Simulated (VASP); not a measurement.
Here is a VASP 6.6.1 calculation.

File INCAR:

```
PREC = Accurate
ENCUT = 520
EDIFF = 1E-6
ISMEAR = 0
SIGMA = 0.1
LREAL = Auto
LASPH = T
NELM = 60
ALGO = Fast
ISIF = 2
LWAVE = F
LCHARG = F
GGA = PE
IBRION = 2
NSW = 65
EDIFFG = -0.025
LUSENCCL = F
```

KPOINTS

```
Automatic mesh
0
Gamma
  4 4 4
```

File POSCAR:

```
Pt
1.0
    0.0000000000      5.9553460791      5.9553460791
    5.9553460791      0.0000000000      5.9553460791
    5.9553460791      5.9553460791      0.0000000000
Pt
26
Direct
    0.0000000000      0.0000000000      0.3333333333
    0.0000000000      0.0000000000      0.6666666667
    0.0000000000      0.3333333333      0.0000000000
    0.0000000000      0.3333333333      0.3333333333
    0.0000000000      0.3333333333      0.6666666667
    0.0000000000      0.6666666667      0.0000000000
    0.0000000000      0.6666666667      0.3333333333
    0.0000000000      0.6666666667      0.6666666667
    0.3333333333      0.0000000000      0.0000000000
    0.3333333333      0.0000000000      0.3333333333
    0.3333333333      0.0000000000      0.6666666667
    0.3333333333      0.3333333333      0.0000000000
    0.3333333333      0.3333333333      0.3333333333
    0.3333333333      0.3333333333      0.6666666667
    0.3333333333      0.6666666667      0.0000000000
    0.3333333333      0.6666666667      0.3333333333
    0.3333333333      0.6666666667      0.6666666667
    0.6666666667      0.0000000000      0.0000000000
    0.6666666667      0.0000000000      0.3333333333
    0.6666666667      0.0000000000      0.6666666667
    0.6666666667      0.3333333333      0.0000000000
    0.6666666667      0.3333333333      0.3333333333
    0.6666666667      0.3333333333      0.6666666667
    0.6666666667      0.6666666667      0.0000000000
    0.6666666667      0.6666666667      0.3333333333
    0.6666666667      0.6666666667      0.6666666667
```

Potentials or basis: VASP PAW PBE potentials, release 64 (Pt).

Command:

```bash
$ cat potpaw_PBE.64/Pt/POTCAR > POTCAR
$ mpirun -np 1 vasp_std > vasp.out
```

Q: What does it give for the energy gained by relaxing?

A: 11.3 meV/atom.

Q: Predict the band gap on the k mesh.

A: Zero (bands 130 and 131 overlap by 0.74 eV).

Forces in eV/Å, atoms in the order of the input:
```
Pt  -0.002 -0.002  0.000
Pt   0.002  0.002  0.000
Pt  -0.002  0.000 -0.002
Pt  -0.004  0.004  0.004
Pt   0.000  0.002 -0.002
Pt   0.002  0.000  0.002
Pt   0.000 -0.002  0.002
Pt   0.004 -0.004 -0.004
Pt   0.000 -0.002 -0.002
Pt   0.004 -0.004  0.004
Pt   0.002  0.000 -0.002
Pt   0.004  0.004 -0.004
Pt  -0.004 -0.004 -0.004
Pt   0.000  0.000  0.017
Pt   0.002 -0.002  0.000
Pt   0.000  0.017  0.000
Pt  -0.017  0.000  0.000
Pt   0.000  0.002  0.002
Pt  -0.002  0.000  0.002
Pt  -0.004  0.004 -0.004
Pt  -0.002  0.002  0.000
Pt   0.017  0.000  0.000
Pt   0.000 -0.017  0.000
Pt  -0.004 -0.004  0.004
Pt   0.000  0.000 -0.017
Pt   0.004  0.004  0.004
```

Caveat: the cell differs from its parent crystal (atoms taken out); spin-orbit coupling is left out, which moves the levels of the heavy elements.

Run time: the PBE relaxation behind this (26 atoms in its input) took 18 min of wall time on one NVIDIA H100 GPU, with one MPI rank of Intel Xeon Platinum 8481C (Sapphire Rapids). The host and GPU were shared with other jobs.
